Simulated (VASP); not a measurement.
Wanted: the native input for a VASP 6.6.1 run.

```yaml
Task: relaxation of cell and atoms
Functional: PBEsol
Potentials_or_basis: VASP PAW PBE potentials, release 64 (Ir)
Cutoff: 500 eV
k_mesh: 13 × 13 × 7
Occupations: fermi-dirac, width 0.05 eV
Spin: no spin polarisation
Target_pressure: 2 GPa
Dipole_correction: no
Further_INCAR_settings: ALGO = Normal; EDIFF = 1e-07; IBRION = 2; EDIFFG = -0.05; NSW = 80; ISIF = 3
```

The structure of Ir lies in POSCAR:

```
Ir
1.0
    2.7513800000      0.0000000000      0.0000000000
   -1.3756900000      2.3827600000      0.0000000000
    0.0000000000      0.0000000000      4.4622900000
Ir
2
Direct
    0.6666666667      0.3333333333      0.7500000000
    0.3333333333      0.6666666667      0.2500000000
```

This isn't the form of Ir at room conditions, which is fcc.

The input as run:

INCAR

```
PREC = Accurate ; ENCUT = 500
EDIFF = 1E-7 ; ISMEAR = -1
SIGMA = 0.05 ; LREAL = False
LASPH = True ; NELM = 120
ALGO = Normal ; ISIF = 3
LWAVE = False ; LCHARG = False
GGA = PS ; IBRION = 2
NSW = 80 ; EDIFFG = -0.05
PSTRESS = 20.0 ; GGA_COMPAT = False
NELMIN = 4
```

KPOINTS

```
regular mesh
0
Gamma
  13 13 7
```

Potentials or basis: VASP PAW PBE potentials, release 64 (Ir).

Launch:

```console
$ cat potpaw_PBE.64/Ir/POTCAR > POTCAR
$ mpirun -np 1 vasp_std > vasp.out
```

Results of the run:

```
Relaxed volume                                             : 14.09 Å³/atom
Relaxed cell                                               : a = 2.717 Å, b = 2.717 Å, c = 4.408 Å, α = 90.00°, β = 90.00°, γ = 120.00°
Space group after relaxing (to 0.1 Å)                      : P6_3/mmc (No. 194)
Energy change on relaxing (the run minimises the enthalpy) : -17.5 meV/atom
Ionic steps                                                : 4
Pressure after relaxing                                    : 1.8 GPa
Band gap on the k mesh                                     : zero (bands 9 and 10 overlap by 3.45 eV)
```

Caveat: the cell is relaxed towards a set pressure, so the run minimises the enthalpy, not the energy; the PAW data sets were made with another functional, which shifts forces and pressure a little; spin-orbit coupling is left out, which moves the levels of the heavy elements.

Wall time 62 s on 1 thread of Intel(R) Xeon(R) Processor (Emerald Rapids) (shared host), peak memory 0.17 GiB.
